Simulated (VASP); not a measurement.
Input of a VASP 6.6.1 run:

INCAR

```
SYSTEM = SrTl
PREC = Accurate ; ENCUT = 400
EDIFF = 1E-8 ; ISMEAR = -1
SIGMA = 0.05 ; LREAL = .FALSE.
LASPH = .TRUE. ; NELM = 120
ALGO = Normal ; ISIF = 2
LWAVE = .FALSE. ; LCHARG = .FALSE.
LEFG = .TRUE. ; NBANDS = 18
GGA_COMPAT = .FALSE.
```

KPOINTS

```
regular mesh
0
G
  8 8 8
  0 0 0
```

The input POSCAR:

```
SrTl
1.0
    4.0320000000      0.0000000000      0.0000000000
    0.0000000000      4.0320000000      0.0000000000
    0.0000000000      0.0000000000      4.0723200000
Sr Tl
1 1
Direct
    0.0000000000      0.0000000000      0.0000000000
    0.5000000000      0.5000000000      0.5000000000
```

Potentials or basis: VASP PAW LDA potentials, release 64 (Sr_sv, Tl_d).

The run is started by

```sh
$ cat potpaw_LDA.64/Sr_sv/POTCAR potpaw_LDA.64/Tl_d/POTCAR > POTCAR
$ mpirun -np 1 vasp_std > vasp.out
```

What does it give for the pressure?

-2.1 GPa.

What does it give for the band gap on the k mesh?

Zero (an odd number of electrons rules out a gap without spin polarisation).

Electric field gradients, principal values (V/Å²):
```tsv
atom	least	middle	greatest (by size)
1 Sr	0.487	0.487	-0.974
2 Tl	5.464	5.464	-10.927
```

Caveat: the cell differs from its parent crystal (zz strain of +1 %); without QUAD_EFG the Cq values of the log hold for a quadrupole moment of 1 mb, not for the nuclei; spin-orbit coupling is left out, which moves the levels of the heavy elements.

Timing: the VASP run behind this (2 atoms in its input) needed 37 s of wall time on one MPI rank of Intel Xeon 8481C. The host was shared with other jobs.
